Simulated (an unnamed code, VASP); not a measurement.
# One calculation of TaZn2B3, two programs

```xyz
6
Lattice="2.7916 0.0000 0.0000 0.0000 2.7916 0.0000 0.0000 0.0000 8.3462" Properties=species:S:1:pos:R:3 pbc="T T T"
Ta    0.0000    0.0000    0.0000
Zn    0.0000    0.0000    2.7898
Zn    0.0000    0.0000    5.5563
B     1.3958    1.3958    1.5336
B     1.3958    1.3958    4.1731
B     1.3958    1.3958    6.8126
```

Change from the starting cell: species swapped into the Al3Ni2Pt type (P4/mmm, No. 123).

Alike in both runs: task single point; functional PBE; k mesh 6 × 6 × 2; occupations gaussian, width 0.1 eV; no spin polarisation.

```csv
,VASP,unnamed code
version,VASP 6.6.1,unnamed code
potentials or method,"VASP PAW PBE potentials, release 64 (Ta_pv, Zn, B)","scalar-relativistic, plane waves, PAW"
plane-wave cutoff (eV),520,420
valence electrons in the cell,44,46
```

```tsv
	VASP	unnamed code	unnamed code less VASP
gap on the k mesh at the Fermi level (eV)	none	none	-
pressure (GPa)	4.1	3.7	-0.45
traceless stress, the component that is largest in VASP (GPa)	-6.57	-6.58	-0.015
rms of the force components (eV/Å)	0.283	0.281	-0.0013
```

Atom by atom the forces differ by 0.001 eV/Å (rms over components). A gap of «none» marks a metal or a gap that the smearing closes. VASP's potentials hold 44 valence electrons a cell and the unnamed code's 46, so a difference there can come from the potentials and not from the codes.

The k mesh is coarse, so the values compare programs but aren't converged. Spin-orbit coupling is off throughout.

How long it took:

- unnamed code: 3.1 s of wall time on 1 thread of an Arm Neoverse V1, started by `dft run input.yaml --threads 1 --pin off --max-ram 2560MiB --backend cpu --events-out ev --progress --plain --runs-dir out`.

Each time is that of a single run on a host shared with other jobs, which can slow it. A run may also have computed things that aren't shown. The unnamed code was a development build.
